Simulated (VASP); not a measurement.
CdS:

```
CELL_PARAMETERS angstrom
4.26117 0.00000 0.00000
-2.13058 3.69028 0.00000
0.00000 0.00000 5.80417
ATOMIC_POSITIONS crystal
Cd 0.00000 0.00000 0.44269
S 0.66667 0.33333 0.43431
```

```yaml
Program: VASP 6.6.1
Task: relaxation of cell and atoms
Functional: RPBE
Dispersion: D4
Potentials_or_basis: VASP PAW PBE potentials, release 64 (Cd, S)
Cutoff: 600 eV
k_mesh: 7 × 7 × 5
Occupations: fermi-dirac, width 0.05 eV
Spin: no spin polarisation
```

At the start: pressure -0.2 GPa; volume 45.64 Å³/atom.

**Question.** Where does the relaxation end?

**Answer.** Over 58 steps the energy falls by 226.3 meV/atom and the volume is 20.52 Å³/atom (-55.0 %); space group P-6m2 (No. 187, to 0.05 Å).

Step by step:
```csv
step,energy change (eV),largest force (eV/Å),pressure (GPa),volume (Å³)
1,0.0000,0.0043,-0.23,91.27
3,-0.0018,0.0080,0.12,89.57
5,-0.0045,0.0081,0.07,88.68
7,-0.0172,0.0082,-0.18,84.66
9,-0.0674,0.0149,-1.44,68.15
11,-0.0685,0.0159,-1.52,67.14
13,-0.0711,0.0181,-1.47,66.01
15,-0.0735,0.0233,-1.30,63.51
17,-0.0796,0.0268,-0.83,63.25
19,-0.0836,0.0334,0.01,62.80
21,-0.0836,0.0320,-0.04,62.81
23,-0.0837,0.0364,-0.02,62.78
25,-0.0845,0.0463,-0.01,62.62
27,-0.0893,0.0847,-0.01,62.01
29,-0.1248,0.1210,-0.79,59.57
31,-0.1441,0.0101,-2.13,57.57
33,-0.1445,0.0357,-2.38,57.32
35,-0.1446,0.0372,-2.39,57.30
37,-0.1448,0.0414,-2.43,57.23
39,-0.1456,0.0635,-2.60,56.96
41,-0.1469,0.0922,-2.86,56.53
43,-0.1540,0.0905,-2.77,55.99
45,-0.1808,0.0697,-2.55,53.87
47,-0.3122,0.2306,-1.62,45.94
49,-0.3543,0.3574,-0.22,43.71
51,-0.4058,0.0483,5.46,38.73
53,-0.4404,0.0796,2.15,40.12
55,-0.4524,0.0060,-0.18,41.19
57,-0.4525,0.0072,-0.06,41.12
58,-0.4525,0.0054,0.06,41.03
```

Final structure:
```yaml
crystal:
  lattice:
    - [3.71421, 0.00000, 0.00000]
    - [-1.85711, 3.21660, 0.00000]
    - [0.00000, 0.00000, 3.43434]
  atoms:
    - { symbol: Cd, position: [0.00000, 0.00000, 0.68802] }
    - { symbol: S, position: [0.66667, 0.33333, 0.18898] }
```

Caveat: the volume moved by over 15 % at a fixed basis, so the end points are rough; the PAW data sets were made with another functional, which shifts forces and pressure a little; pairwise dispersion overbinds metals, which lowers pressure and volume.

Run time: the RPBE+D4 cell relaxation behind this (2 atoms in its input) took 20 min (wall time) on one MPI rank of Intel Xeon Platinum 8488C (Sapphire Rapids). The command was `mpirun -np 1 vasp_std > vasp.out`. The host was shared with other jobs.
